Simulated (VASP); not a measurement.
# PtS2 in VASP: single point with PBE+D3(BJ)

Aim: the single point of PtS2 with PBE+D3(BJ).

Everything below comes from runs of VASP 6.6.1. Logs are shortened: lines on timing, memory, paths and dates and some standing lists are left out, and cuts for length are marked.

### 1 The cell of the first run

The cell holds a slab with vacuum, 27 atoms: a = 10.710 Å, b = 10.710 Å, c = 13.900 Å, α = 90.00°, β = 90.00°, γ = 120.00°.

### 2 Single point, PBE+D3(BJ)

The input, INCAR:

```
ALGO     = Normal         # electronic algorithm
EDIFF    = 1E-6           # SCF threshold, eV
ENCUT    = 400            # plane-wave cutoff, eV
GGA      = PE             # functional
GGA_COMPAT= F            
ISIF     = 2              # what is computed and relaxed
ISMEAR   = -1             # smearing method
IVDW     = 12             # dispersion correction
LASPH    = T              # aspherical terms in the spheres
LCHARG   = F              # write CHGCAR
LREAL    = F              # projectors in reciprocal space
LWAVE    = F              # write WAVECAR
NBANDS   = 118            # bands
NELM     = 120            # most SCF steps
NELMDL   = -8           
PREC     = Accurate       # precision mode
SIGMA    = 0.02           # smearing width, eV
```

The input, KPOINTS:

```
k-points
0
Gamma
  1 1 1
```

The input, POSCAR:

```
PtS2
1.0
   10.7100000000      0.0000000000      0.0000000000
   -5.3550000000      9.2751320000      0.0000000000
    0.0000000000      0.0000000000     13.9000000000
Pt S
9 18
Direct
   -0.0077442721      0.0002911010      0.1720215827
    0.0057878833      0.3425935070      0.1766115108
   -0.0056315614      0.6642924327      0.1777122302
    0.3303707735     -0.0005282944      0.1663381295
    0.3412439996      0.3388091943      0.1770071942
    0.3412621062      0.6760442870      0.1835035971
    0.6702029340     -0.0028247576      0.1707697842
    0.6693457746      0.3312405689      0.1849496403
    0.6615146123      0.6586968250      0.1785107914
    0.2049851161      0.0937237335      0.2513237410
    0.0998117691      0.2192313813      0.0846546763
    0.2370463982      0.4488453641      0.2710935252
    0.1103209051      0.5606604844      0.0938633094
    0.2096620595      0.7687545579      0.2553453237
    0.0886889318      0.8718689933      0.0783812950
    0.5340528184      0.0887965799      0.2685395683
    0.4697538874      0.2180885404      0.0818848921
    0.5518526362      0.4327809027      0.2721438849
    0.4361575522      0.5468062341      0.0934748201
    0.5688471792      0.7812611184      0.2585395683
    0.4518105350      0.8878040765      0.0841510791
    0.9006929374      0.1257556227      0.2613884892
    0.7790042147      0.2321260765      0.0948992806
    0.8863692368      0.4530932821      0.2758489209
    0.7766644150      0.5491458235      0.0946762590
    0.8844713980      0.7824255224      0.2603237410
    0.7710547713      0.8863485716      0.0855395683
```

Potentials or basis: VASP PAW PBE potentials, release 64 (Pt, S).

Launch:

```sh
> cat potpaw_PBE.64/Pt/POTCAR potpaw_PBE.64/S/POTCAR > POTCAR
> mpirun -np 1 vasp_gam > vasp.out
```

OUTCAR:

```text
EDIFF = 1E-6
   ENCUT = 400
   GGA = PE
   ISIF = 2
   ISMEAR = -1
   IVDW = 12
   LASPH = T
   LREAL = F
   NELM = 120
   NELMDL = -8
   PREC = Accurate
 IVDW          = 12

 ion  position               nearest neighbor table
   1  0.992  0.000  0.172-  10 2.26  26 2.36  11 2.37  22 2.37  27 2.38  15 2.46   7 3.43
   2  0.006  0.343  0.177-  13 2.33  22 2.33  23 2.39  11 2.39  12 2.52  24 2.54
   3  0.994  0.664  0.178-  14 2.27  25 2.33  13 2.35  15 2.37  24 2.39  26 2.41
   4  0.330  0.999  0.166-  10 2.36  17 2.37  16 2.37  21 2.45  14 2.47  15 2.55
   5  0.341  0.339  0.177-  19 2.25  18 2.36  12 2.38  10 2.50  11 2.58  17 2.66   9 3.43
   6  0.341  0.676  0.184-  14 2.32  20 2.36  21 2.40  19 2.43  12 2.44  13 2.48   7 3.49
   7  0.670  0.997  0.171-  27 2.29  20 2.35  21 2.36  23 2.42  22 2.49  16 2.52   1 3.43   6 3.49

   8  0.669  0.331  0.185-  23 2.31  17 2.35  18 2.37  25 2.38  24 2.38  16 2.54
   9  0.662  0.659  0.179-  20 2.29  26 2.36  25 2.39  19 2.40  18 2.47  27 2.48   5 3.43
  10  0.205  0.094  0.251-   1 2.26   4 2.36   5 2.50
  11  0.100  0.219  0.085-   1 2.37   2 2.39   5 2.58
  12  0.237  0.449  0.271-   5 2.38   6 2.44   2 2.52
  13  0.110  0.561  0.094-   2 2.33   3 2.35   6 2.48
  14  0.210  0.769  0.255-   3 2.27   6 2.32   4 2.47
  15  0.089  0.872  0.078-   3 2.37   1 2.46   4 2.55
[... 10 lines left out ...]
  26  0.884  0.782  0.260-   9 2.36   1 2.36   3 2.41
  27  0.771  0.886  0.086-   7 2.29   1 2.38   9 2.48

  LATTYP: Found a hexagonal cell.
 ALAT       =    10.7100000000
 C/A-ratio  =     1.2978524743

  Lattice vectors:

 A1 = (  10.7100000000,   0.0000000000,   0.0000000000)
 A2 = (  -5.3550000000,   9.2751320000,   0.0000000000)
 A3 = (   0.0000000000,   0.0000000000,  13.9000000000)

Analysis of symmetry for initial positions (statically):
=====================================================================
 Subroutine PRICEL returns:
 Original cell was already a primitive cell.

 Routine SETGRP: Setting up the symmetry group for a
 hexagonal supercell.

 Subroutine GETGRP returns: Found  1 space group operations
 (whereof  1 operations were pure point group operations)
 out of a pool of 24 trial point group operations.

The static configuration has the point symmetry C_1 .

Analysis of symmetry for dynamics (positions and initial velocities):
=====================================================================
 Subroutine PRICEL returns:
 Original cell was already a primitive cell.

 Routine SETGRP: Setting up the symmetry group for a
 hexagonal supercell.

 Subroutine GETGRP returns: Found  1 space group operations
 (whereof  1 operations were pure point group operations)
[... 128 lines left out ...]
   EDIFF  = 0.1E-05   stopping-criterion for ELM
   LREAL  =      F    real-space projection
[... 7 lines left out ...]
   TEBEG  =    0.0;   TEEND  =   0.0 temperature during run
   PSTRESS=    0.0 pullay stress
   NELECT =     198.0000    total number of electrons
   NUPDOWN=      -1.0000    fix difference up-down
   EMIN   =  10.00;   EMAX   =-10.00  energy-range for DOS
   EFERMI =   0.00;   METHOD = LEGACY
   ISMEAR =    -1;   SIGMA  =   0.02  broadening in eV -4-tet -1-fermi 0-gaus
   EFERMI_NEDOS =   21; number of points for ismear=-14 and -15
   IALGO  =     38    algorithm
   IMIX   =      4    mixing-type and parameters
     AMIX     =   0.40;   BMIX     =  1.00
     AMIX_MAG =   1.60;   BMIX_MAG =  1.00
  volume/ion in A,a.u.               =      51.14       345.11
  Fermi-wavevector in a.u.,A,eV,Ry     =   0.856883  1.619275  9.990068  0.734249
  Thomas-Fermi vector in A             =   1.973853
   LORBIT       =      0    0 simple, 1 ext, 2 COOP (PROOUT), +10 PAW based schemes
   GGA     = PE    functional components
   LHFCALC =     F    Hartree Fock is set to
   AEXX    =    0.0000 exact exchange contribution
   IVDW    =    12    specifies the selected vdW correction
   LEPSILON=     F    determine dielectric tensor
   LRPA    =     F    only Hartree local field effects (RPA)
 non-spin polarized calculation
  energy-cutoff  :      400.00
  volume of cell :     1380.78
 maximum number of plane-waves:     12584
 NGX is ok and might be reduce to    70
   NGX = 35   NGY = 35   NGZ = 45

 number of electron     197.9999980 magnetization

 Free energy of the ion-electron system (eV)
  ---------------------------------------------------
  ext. energy  EPLUGINS =         0.00000000
  ---------------------------------------------------
  free energy    TOTEN  =      -137.87110472 eV

  energy without entropy =     -137.87110472  energy(sigma->0) =     -137.87110472

 E-fermi :  -1.4328     XC(G=0):  -4.6240

 val. band max:       -1.9605963367   @ k =   0.0000   0.0000   0.0000
 cond. band min:      -0.1510247213   @ k =   0.0000   0.0000   0.0000
 fundamental gap:      1.8095716154
 Fermi energy:        -1.4327598554

 k-point     1 :       0.0000    0.0000    0.0000
  band No.  band energies     occupation
      1     -16.0090      2.00000
      2     -15.0324      2.00000
      3     -14.9533      2.00000
      4     -14.8693      2.00000
      5     -14.8472      2.00000
      6     -14.7903      2.00000
[... 103 lines left out ...]
    110       0.6730      0.00000
    111       0.8617      0.00000
 [bands above 111 left out]

------------------------ aborting loop because EDIFF is reached ----------------------------------------

 Edisp (eV)   -7.37886

 E8    (eV) :    -3.1625

  FORCE on cell =-STRESS in cart. coord.  units (eV):
  Direction    XX          YY          ZZ          XY          YZ          ZX
  --------------------------------------------------------------------------------------
  -------------------------------------------------------------------------------------
  Total      -1.77361    -3.21126     1.34630     0.06007     0.52889     0.79224
  in kB      -2.05800    -3.72616     1.56217     0.06970     0.61369     0.91927
  external pressure =       -1.41 kB  Pullay stress =        0.00 kB

 VOLUME and BASIS-vectors are now :
 -----------------------------------------------------------------------------
  energy-cutoff  :      400.00
  volume of cell :     1380.78
      direct lattice vectors                 reciprocal lattice vectors
    10.710000000  0.000000000  0.000000000     0.093370682  0.053907589  0.000000000
    -5.355000000  9.275132000  0.000000000     0.000000000  0.107815177  0.000000000
     0.000000000  0.000000000 13.900000000     0.000000000  0.000000000  0.071942446

 POSITION                                       TOTAL-FORCE (eV/Angst)
 -----------------------------------------------------------------------------------
     10.62550      0.00270      2.39110         0.145367     -0.638351     -1.142372
     -1.77260      3.17760      2.45490        -0.028002     -0.242756      1.006785
      7.09240      6.16140      2.47020        -0.473252      0.114624     -0.292150
     -1.81390      9.27023      2.31210         0.067809     -1.444574     -0.114363
      1.84040      3.14250      2.46040        -0.625268     -2.524888     -0.172175
      0.03470      6.27040      2.55070        -0.113682     -1.525884     -1.473880
[... 19 lines left out ...]
      5.28280      7.25710      3.61850         0.205009     -0.299500      0.586317
      3.51160      8.22100      1.18900         0.463938     -0.459822     -0.340318
 -----------------------------------------------------------------------------------
    total drift:                               -0.000322      0.001008      0.000828

  FREE ENERGIE OF THE ION-ELECTRON SYSTEM (eV)
  ---------------------------------------------------
  free  energy   TOTEN  =      -145.2499628355 eV

  energy  without entropy=     -145.2499628355  energy(sigma->0) =     -145.24996284
```

Run time: 6.9 min. Hardware: 1 thread of Intel Xeon 8481C, shared host; peak memory 0.82 GiB.

Results:

```yaml
Free_energy: -145.2500 eV
Largest_force: 2.607 eV/Å
Dispersion_energy_per_atom: -0.273 eV
```

Forces in eV/Å, atoms in the order of the input:
```
Pt   0.145 -0.638 -1.142
Pt  -0.028 -0.243  1.007
Pt  -0.473  0.115 -0.292
Pt   0.068 -1.445 -0.114
Pt  -0.625 -2.525 -0.172
Pt  -0.114 -1.526 -1.474
Pt  -0.940  1.274  1.262
Pt  -0.316 -0.499  0.547
Pt   0.456  0.306 -0.695
S    1.250  1.375  0.840
S    0.776  0.842  0.180
S   -0.717 -0.115 -0.614
S    0.644  0.118 -0.317
S    0.445  1.841  1.297
S    0.528  0.926  0.331
S    0.733  0.789 -0.750
S   -1.743  0.367  0.471
S   -0.186  0.527 -0.462
S    0.461  1.229 -0.281
S   -0.752  0.135  0.951
S   -0.568 -0.231  0.263
S   -0.584 -0.798  0.171
S    0.660 -0.334 -0.504
S    0.832 -0.391 -0.368
S   -0.621 -0.342 -0.381
S    0.205 -0.299  0.586
S    0.464 -0.460 -0.340
```

Levels at points of the mesh, in eV from the Fermi level:
| k point | band 97 | band 98 | band 99 | band 100 | band 101 | band 102 |
| --- | --- | --- | --- | --- | --- | --- |
| (0.00, 0.00, 0.00) | -0.70 | -0.60 | -0.53 | 1.28 | 1.42 | 1.52 |

Caveat: the k points lie up to 0.68 Å⁻¹ apart; the atoms stand as in a frame of molecular dynamics; there is no dipole correction, which matters where the two faces differ; spin-orbit coupling is left out, which moves the levels of the heavy elements.
